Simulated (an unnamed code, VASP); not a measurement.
# One calculation of Al36GaH9C3N36, two programs

```xyz
85
Lattice="9.3360 0.0000 0.0000 0.0000 9.9640 0.0000 0.0000 0.0000 21.7885" Properties=species:S:1:pos:R:3 pbc="T T T"
Al    1.5560    0.0000    2.5000
Al    0.0000    2.4910    3.3984
Al    0.0002    0.0561    5.2139
Al    1.5792    2.5347    6.0939
Al    1.5565    0.0429    7.9585
Al    0.0097    2.6449    8.5177
Al    1.5560    4.9820    2.5000
Al    0.0000    7.4730    3.3984
Al    0.0036    5.0225    5.2143
Al    1.5523    7.5361    6.0554
Al    1.5375    4.9884    7.9229
Al    0.0028    7.6490    8.5297
Al    4.6680    0.0000    2.5000
Al    3.1120    2.4910    3.3984
Al    3.1120    0.0514    5.2121
Al    4.6454    2.5348    6.0925
Al    4.6677    0.0428    7.9576
Al    3.1144    2.5402    8.8718
Al    4.6680    4.9820    2.5000
Al    3.1120    7.4730    3.3984
Al    3.1119    5.0330    5.2035
Al    4.6717    7.5357    6.0552
Al    4.6854    4.9884    7.9237
Al    3.1123    7.6619    8.4865
Al    7.7800    0.0000    2.5000
Al    6.2240    2.4910    3.3984
Al    6.2239    0.0560    5.2138
Al    7.7801    2.5445    6.0594
Al    7.7801    0.0148    7.9596
Al    6.2142    2.6443    8.5174
Al    7.7800    4.9820    2.5000
Al    6.2240    7.4730    3.3984
Al    6.2202    5.0226    5.2143
Al    7.7799    7.5269    6.0608
Al    7.7795    4.9926    7.9543
Al    6.2207    7.6491    8.5304
N     1.5560    1.8782    2.5000
N     0.0000    4.3692    3.3984
N     0.0097    1.9486    5.2401
N     1.5703    4.4353    6.0780
N     1.5854    1.9431    7.9220
N     0.0001    4.4066    8.7161
N     1.5560    6.8602    2.5000
N     0.0000    9.3512    3.3984
N     0.0006    6.9167    5.2338
N     1.5547    9.4254    6.0727
N     1.5551    6.8889    7.9048
N     0.0044    9.4064    8.7304
N     4.6680    1.8782    2.5000
N     3.1120    4.3692    3.3984
N     3.1120    1.9379    5.2236
N     4.6535    4.4355    6.0782
N     4.6400    1.9428    7.9183
N     3.1108    4.4530    8.7830
N     4.6680    6.8602    2.5000
N     3.1120    9.3512    3.3984
N     3.1119    6.9253    5.2347
N     4.6694    9.4250    6.0722
N     4.6690    6.8887    7.9042
N     3.1122    9.4043    8.7133
N     7.7800    1.8782    2.5000
N     6.2240    4.3692    3.3984
N     6.2149    1.9485    5.2394
N     7.7799    4.4390    6.0708
N     7.7803    1.9130    7.9035
N     6.2231    4.4058    8.7163
N     7.7800    6.8602    2.5000
N     6.2240    9.3512    3.3984
N     6.2234    6.9167    5.2335
N     7.7801    9.4198    6.0708
N     7.7796    6.8974    7.9132
N     6.2197    9.4067    8.7302
C     3.1408    2.0768   10.8346
C     1.4076    5.1674   11.6157
C     4.8051    5.2321   11.5911
H     4.0539    2.2947   11.4119
H     2.2751    2.3267   11.4689
H     3.1166    0.9762   10.7352
H     1.3226    6.2642   11.6881
H     1.4220    4.7814   12.6438
H     0.5395    4.7864   11.0701
H     4.8095    4.8790   12.6310
H     5.6773    4.8550   11.0491
H     4.8633    6.3328   11.6285
Ga    3.1082    4.7365   10.7175
```

Alike in both runs: task single point; functional LDA; k mesh 1 × 1 × 1; occupations gaussian, width 0.03 eV; no spin polarisation.

|  | VASP | unnamed code |
| --- | --- | --- |
| version | VASP 6.6.1 | unnamed code |
| potentials or method | VASP PAW LDA potentials, release 64 (Al, N, C, H, Ga_d) | scalar-relativistic, plane waves, PAW |
| plane-wave cutoff (eV) | 520 | 420 |
| valence electrons in the cell | 322 | 322 |

```tsv
	VASP	unnamed code	unnamed code less VASP
rms of the force components (eV/Å)	0.579	0.587	+0.0085
```

LDA's correlation is that of Perdew and Zunger in VASP and of Perdew and Wang (1992) in the unnamed code.

The k mesh is coarse, so the values compare programs but aren't converged.

Run times:

- unnamed code: 3.8 s of wall time on 1 NVIDIA H100 GPU, with 4 threads of an AMD EPYC 7R13 (Zen 3).

Each run was timed once on a host shared with other jobs, which can slow it. A run may also have computed things that aren't shown. The unnamed code was a development build.
